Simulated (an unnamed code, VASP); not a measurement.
**PtSe: VASP beside the unnamed code**

The input POSCAR:

```
PtSe
1.0
    0.0000000000      3.0374472300      3.0374472300
    3.0374472300      0.0000000000      3.0374472300
    3.0374472300      3.0374472300      0.0000000000
Pt Se
1 1
Direct
    0.0000000000      0.0000000000      0.0000000000
    0.2500000000      0.2500000000      0.2500000000
```

Contents of INCAR.step1:

```
PREC     = Accurate       # precision mode
ENCUT    = 600            # plane-wave cutoff, eV
ISMEAR   = -1             # smearing method
SIGMA    = 0.05           # smearing width, eV
LREAL    = F              # projectors in reciprocal space
LASPH    = T              # aspherical terms in the spheres
NELM     = 80             # most SCF steps
GGA      = PE             # functional
ALGO     = Normal         # electronic algorithm
EDIFF    = 1E-4           # SCF threshold, eV
LWAVE    = T              # write WAVECAR
LCHARG   = F              # write CHGCAR
```

File INCAR.step2:

```
PREC     = Accurate       # precision mode
ENCUT    = 600            # plane-wave cutoff, eV
EDIFF    = 1E-6           # SCF threshold, eV
ISMEAR   = -1             # smearing method
SIGMA    = 0.05           # smearing width, eV
LREAL    = F              # projectors in reciprocal space
LASPH    = T              # aspherical terms in the spheres
NELM     = 80             # most SCF steps
ALGO     = Normal         # electronic algorithm
ISIF     = 3              # what is computed and relaxed
LWAVE    = F              # write WAVECAR
LCHARG   = F              # write CHGCAR
METAGGA  = R2SCAN         # meta-GGA
LMIXTAU  = T            
IVDW     = 12             # dispersion correction
VDW_S6   = 1.0          
VDW_S8   = 0.78981345   
VDW_A1   = 0.49484001   
VDW_A2   = 5.73083694   
IBRION   = 2              # ionic algorithm
NSW      = 60             # ionic steps
EDIFFG   = -0.01          # ionic threshold
ISTART   = 1
```

File KPOINTS:

```
Automatic mesh
0
Gamma
  8 8 8
```

input.yaml

```yaml
crystal:
  lattice:
    - [0.0, 3.03744723, 3.03744723]
    - [3.03744723, 0.0, 3.03744723]
    - [3.03744723, 3.03744723, 0.0]
  atoms:
    - { symbol: Pt, position: [0.0, 0.0, 0.0] }
    - { symbol: Se, position: [0.25, 0.25, 0.25] }
hamiltonian:
  xc: r2scan
  pseudopotentials: { kind: paw }
  dispersion: d3bj
kpoints:
  mp_grid: { grid: [8, 8, 8] }
scf:
  occupations: { method: fermi_dirac, width: 0.05 }
output:
  forces: true
  stress: true
  eigenvalues: true
relax:
  f_tol: 0.01
  max_steps: 40
  cell: { stress_tol: 0.05 }
```

Alike in both runs: task relaxation of cell and atoms; functional r2SCAN; dispersion D3(BJ); k mesh 8 × 8 × 8; occupations fermi-dirac, width 0.05 eV; no spin polarisation.

|  | VASP | unnamed code |
| --- | --- | --- |
| version | VASP 6.6.1 | unnamed code |
| potentials or method | VASP PAW PBE potentials, release 64 (Pt, Se) | unnamed-code PAW |
| plane-wave cutoff (eV) | 600 | 500 |
| valence electrons in the cell | 16 | 34 |

The unnamed code gave:

```
gap on the k mesh at the Fermi level, each at its own relaxed structure (eV) : none
relaxed volume (Å³/atom)                                                     : 22.15
relaxed cell length with the largest relative difference (Å)                 : 3.972
```

Problem. What did VASP give for the same quantities?

Solution. gap on the k mesh at the Fermi level, each at its own relaxed structure (eV): none; relaxed volume (Å³/atom): 22.15; relaxed cell length with the largest relative difference (Å): 3.971.

VASP's potentials were made for PBE, not for r2SCAN. A gap of «none» marks a metal or a gap that the smearing closes. VASP's potentials hold 16 valence electrons a cell and the unnamed code's 34, so a difference there can come from the potentials and not from the codes.

Spin-orbit coupling is off throughout. Noted on VASP's run: the volume moved by over 15 %. Noted on the unnamed code's run: the volume moved by over 15 %; the plane-wave basis is chosen anew once the cell has moved, so the energies of steps on either side of that aren't comparable.

How long it took:

- unnamed code: 22 s of wall time on 2 threads of an Arm Neoverse V2, started by `dft run input.yaml --threads 2 --pin off --max-ram 5632MiB --backend cpu --events-out ev --progress --plain --runs-dir out`.

Each run was timed once on a host shared with other jobs, which can slow it. The unnamed code's time covers its whole relaxation, of 6 steps. The unnamed code was a development build. These times show the scale of the cost.
